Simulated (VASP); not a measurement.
MgS: single point with PBEsol

The system is MgS.

```xyz
2
Lattice="0.0000 2.7974 2.7974 2.7974 0.0000 2.7974 2.7974 2.7974 0.0000" Properties=species:S:1:pos:R:3 pbc="T T T"
Mg    0.0000    0.0000    0.0000
S     1.3987    1.3987    1.3987
```

```
Program             : VASP 6.6.1
Task                : single point
Functional          : PBEsol
Potentials or basis : VASP PAW PBE potentials, release 64 (Mg, S)
Cutoff              : 600 eV
k mesh              : 6 × 6 × 6
Occupations         : gaussian, width 0.01 eV
Spin                : no spin polarisation
```

```
Pressure               : 1.8 GPa
Band gap on the k mesh : 3.47 eV
```

Levels at points of the mesh, in eV from the valence-band top:
```
           k point  band 1  band 2  band 3  band 4  band 5  band 6  band 7  band 8  band 9
(0.00, 0.00, 0.00)  -11.39    0.00    0.00    0.00    3.47    7.96    7.96    7.96   10.86
(0.50, 0.00, 0.00)  -10.64   -3.31   -0.34   -0.34    5.12    7.59    7.59    8.59   12.99
(0.50, 0.50, 0.00)  -10.40   -2.96   -1.09   -1.09    3.68    5.59   11.38   12.45   12.45
```

It took 6.4 s on 1 thread of Intel Xeon 8481C (shared host), peak memory 0.17 GiB.

Caveat: the PAW data sets were made with another functional, which shifts forces and pressure a little. A k mesh can miss the band edges.
